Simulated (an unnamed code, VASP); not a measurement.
**Hg2Mo: VASP beside the unnamed code**

File INCAR:

```
SYSTEM = Hg2Mo
  PREC = Accurate
  ENCUT = 400
  EDIFF = 1E-6
  ISMEAR = 0
  SIGMA = 0.1
  LREAL = .False.
  LASPH = .True.
  NELM = 120
  ALGO = Normal
  ISIF = 2
  LWAVE = .False.
  LCHARG = .False.
  LDIPOL = .True.
  IDIPOL = 3
  DIPOL = 0.5 0.5 0.490
  GGA = PE
  NBANDS = 26
  GGA_COMPAT = .False.
  NELMDL = -8
```

File KPOINTS:

```
Automatic mesh
0
Gamma
  6 6 1
  0 0 0
```

File POSCAR:

```
Hg2Mo
1.0
    4.7825826100      0.0000000000      0.0000000000
   -2.3912913100      4.1418380400      0.0000000000
    0.0000000000      0.0000000000     15.0000000000
Hg Mo
2 1
Direct
    0.3333333300      0.6666666700      0.4698259800
    0.6666666700      0.3333333300      0.4698259800
    0.0000000000      0.0000000000      0.5301740200
```

Input for the unnamed code:

```yaml
crystal:
  lattice:
    - [4.78258261, 0.0, 0.0]
    - [-2.39129131, 4.14183804, 0.0]
    - [0.0, 0.0, 15.0]
  atoms:
    - { symbol: Hg, position: [0.33333333, 0.66666667, 0.46982598] }
    - { symbol: Hg, position: [0.66666667, 0.33333333, 0.46982598] }
    - { symbol: Mo, position: [0.0, 0.0, 0.53017402] }
  periodic: [true, true, false]
basis:
  ecutwfc: 420
kpoints:
  mp_grid: { grid: [6, 6, 1] }
hamiltonian:
  xc: pbe
scf:
  occupations: { method: gaussian, width: 0.1 }
  lower_state_search: "off"
output:
  forces: true
  stress: true
  eigenvalues: true
```

Change from the starting cell: species swapped into a sheet of the MB2-top type.

Alike in both runs: task single point; functional PBE; k mesh 6 × 6 × 1; occupations gaussian, width 0.1 eV; no spin polarisation.

```csv
,VASP,unnamed code
version,VASP 6.6.1,unnamed code
potentials or method,"VASP PAW PBE potentials, release 64 (Hg, Mo_sv), cutoff 400 eV","scalar-relativistic, plane waves, PAW"
valence electrons in the cell,38,54
```

The unnamed code gave:

```
gap on the k mesh at the Fermi level (eV) : none
rms of the force components (eV/Å)        : 0.370
```

What did VASP give for the same quantities?

gap on the k mesh at the Fermi level (eV): none; rms of the force components (eV/Å): 0.352.

Atom by atom the forces differ by 0.018 eV/Å (rms over components). A gap of «none» marks a metal or a gap that the smearing closes. VASP's potentials hold 38 valence electrons a cell and the unnamed code's 54, so a difference there can come from the potentials and not from the codes. The unnamed code's warnings: slab cell height set.

Spin-orbit coupling is off throughout.

Time and hardware:

|  | VASP | unnamed code |
| --- | --- | --- |
| wall time | not given | 15 s |
| run on | 1 core | 1 thread |
| processor | Intel Xeon 8259CL | Intel Xeon at 2.7 GHz |
| launch command | `mpirun -np 1 vasp_std > vasp.out` | `dft run input.yaml --threads 1 --pin off --max-ram 2560MiB --backend cpu --events-out ev --progress --plain --runs-dir out` |

Each time is that of a single run on a host shared with other jobs, which can slow it. A time includes anything else that the run computed. The unnamed code was a development build. These times show the scale of the cost.
